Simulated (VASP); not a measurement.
Input of a VASP 6.6.1 run:

The input INCAR:

```
PREC = Accurate
ENCUT = 520
EDIFF = 1E-7
ISMEAR = 0
SIGMA = 0.15
LREAL = False
LASPH = True
NELM = 100
ALGO = Normal
ISIF = 2
LWAVE = False
LCHARG = True
GGA = PS
IVDW = 12
LELF = True
LVHAR = True
NBANDS = 30
```

File KPOINTS:

```
Automatic mesh
0
Gamma
  12 12 12
```

The input POSCAR:

```
P
1.0
   -3.3933973681     -1.9591788840      2.7775152918
    3.3933973681     -1.9591788840      2.7775152918
    0.0000000000      3.9183577679      2.7775152918
P
8
Direct
    0.2592960691      0.2592960691      0.2592960691
    0.7412943680      0.7412943680      0.2412943680
    0.7412943680      0.2412943680      0.7412943680
    0.2412943680      0.7412943680      0.7412943680
    0.7587056320      0.7587056320      0.7587056320
    0.2587056320      0.2587056320      0.7587056320
    0.2587056320      0.7587056320      0.2587056320
    0.7587056320      0.2587056320      0.2587056320
```

Potentials or basis: VASP PAW PBE potentials, release 64 (P).

Launch:

```sh
$ cat potpaw_PBE.64/P/POTCAR > POTCAR
$ mpirun -np 1 vasp_std > vasp.out
```

Question: Estimate the dispersion energy per atom.

Answer: -0.409 eV.

Question: What does it give for the band gap on the k mesh?

Answer: Zero (bands 20 and 21 overlap by 2.05 eV).

Question: What does it give for the largest force?

Answer: 0.801 eV/Å.

Stress tensor (GPa, compression positive):
```
-0.22  0.00  0.00
 0.00 -0.22  0.00
 0.00  0.00 -0.68
```

Caveat: the cell differs from its parent crystal (atom 1 (P) moved +0.150 Å along Cartesian [0 0 1]); the PAW data sets were made with another functional, which shifts forces and pressure a little.

Timing: the PBEsol+D3(BJ) single point behind this (8 atoms in its input) took 2.8 min (wall time) on one MPI rank of Intel Xeon 6975P-C (Granite Rapids). The host was shared, so the time is rough.
